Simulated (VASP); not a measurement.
AlGaAs2:

```
Al As Ga
1.0
     4.13798    0.00000    0.00000
     0.00000    4.13798    0.00000
     0.00000    0.00000    5.50100
Al As Ga
1 2 1
Direct
  0.00000 0.00000 0.00000
  0.00000 0.50000 0.24842
  0.50000 0.00000 0.75158
  0.50000 0.50000 0.50000
```

This cell differs from its parent crystal: epitaxial xy strain +3.0%.

Base run:

| Quantity | Value |
| --- | --- |
| Program | VASP 6.6.1 |
| Functional | r2SCAN |
| Potentials or basis | VASP PAW PBE potentials, release 64 (Al, As, Ga_d) |
| Cutoff | 550 eV |
| k mesh | 6 × 6 × 4 |
| Occupations | gaussian, width 0.01 eV |
| Spin | no spin polarisation |

Its results: band gap on the k mesh 1.09 eV; pressure -2.2 GPa; largest force 0.015 eV/Å.

Question: The run is repeated on the same cell with these changes: functional from r2SCAN to PBE; cutoff from 550 eV to 500 eV; occupations from gaussian, width 0.01 eV to fermi-dirac, width 0.02 eV. What comes out?

Answer: Band gap on the k mesh 0.68 eV; pressure 0.2 GPa; largest force 0.054 eV/Å.

Caveats: the PAW data sets were made with another functional, which shifts forces and pressure a little (at least some runs); semilocal functionals underestimate gaps, and a narrow one can read as zero (at least some runs).

A k mesh can miss the band edges.

Wall times with 4 atoms in the input: PBE single point, 50 s; r2SCAN single point, 3.5 min. They ran on one MPI rank of Intel Xeon 8481C. Launch command: `mpirun -np 1 vasp_std > vasp.out`. This isn't a like-for-like benchmark. The hosts were shared with other jobs.
